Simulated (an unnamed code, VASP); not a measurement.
TaN in VASP and in the unnamed code

INCAR

```
SYSTEM = TaN
ALGO = Normal
EDIFF = 1E-6
ENCUT = 700
GGA = PS
GGA_COMPAT = .False.
ISIF = 2
ISMEAR = 0
LASPH = .True.
LCHARG = .True.
LELF = .True.
LREAL = .False.
LVHAR = .True.
LWAVE = .False.
NBANDS = 16
NELM = 120
PREC = Accurate
SIGMA = 0.15
```

The input KPOINTS:

```
k-points
0
Gamma
  20 20 20
  0 0 0
```

File POSCAR:

```
TaN
1.0
    0.1806636067      2.2814032195      2.2814032195
    2.2814032195      0.1806636067      2.2814032195
    2.2814032195      2.2814032195      0.1806636067
Ta N
1 1
Direct
    0.5000000000      0.5000000000      0.5000000000
    0.0000000000      0.0000000000      0.0000000000
```

Input for the unnamed code:

```yaml
crystal:
  lattice:
    - [0.1806636067, 2.2814032195, 2.2814032195]
    - [2.2814032195, 0.1806636067, 2.2814032195]
    - [2.2814032195, 2.2814032195, 0.1806636067]
  atoms:
    - { symbol: Ta, position: [0.5, 0.5, 0.5] }
    - { symbol: "N", position: [0.0, 0.0, 0.0] }
basis:
  ecutwfc: 520.0
kpoints:
  mp_grid: { grid: [20, 20, 20] }
hamiltonian:
  xc: pbesol
  pseudopotentials: { kind: paw, paw: { folder: soft_1 } }
scf:
  occupations: { method: gaussian, width: 0.15 }
output:
  forces: true
  stress: true
  eigenvalues: true
  write_density: true
  write_potential: true
  elf: true
  volumetric_format: npy
```

Alike in both runs: task single point; functional PBEsol; k mesh 20 × 20 × 20; occupations gaussian, width 0.15 eV; no spin polarisation.

```csv
,VASP,unnamed code
version,VASP 6.6.1,unnamed code
potentials or method,"VASP PAW PBE potentials, release 64 (Ta_sv_GW, N)","scalar-relativistic, plane waves, PAW"
plane-wave cutoff (eV),700,520
valence electrons in the cell,18,18
```

The unnamed code gave:

```
gap on the k mesh at the Fermi level (eV)                     : none
pressure (GPa)                                                : 0.7
traceless stress, the component that is largest in VASP (GPa) : -4.86
```

Q: Estimate VASP's values.

A: gap on the k mesh at the Fermi level (eV): none; pressure (GPa): 1.0; traceless stress, the component that is largest in VASP (GPa): -4.79.

VASP's potentials were made for PBE, not for PBEsol, and the unnamed code warns of the same on its side. A gap of «none» marks a metal or a gap that the smearing closes.

Spin-orbit coupling is off throughout.

Time and hardware:

- unnamed code: 8.3 s of wall time on 1 thread of an AMD EPYC 9R45 (Zen 5), started by `dft run input.yaml --threads 1 --pin off --max-ram 2048MiB --backend cpu --events-out ev --progress --plain --runs-dir out`.

Each run was timed once on a shared host, so it is rough. A run may also have computed things that aren't shown. The unnamed code was a development build. These times show the scale of the cost.
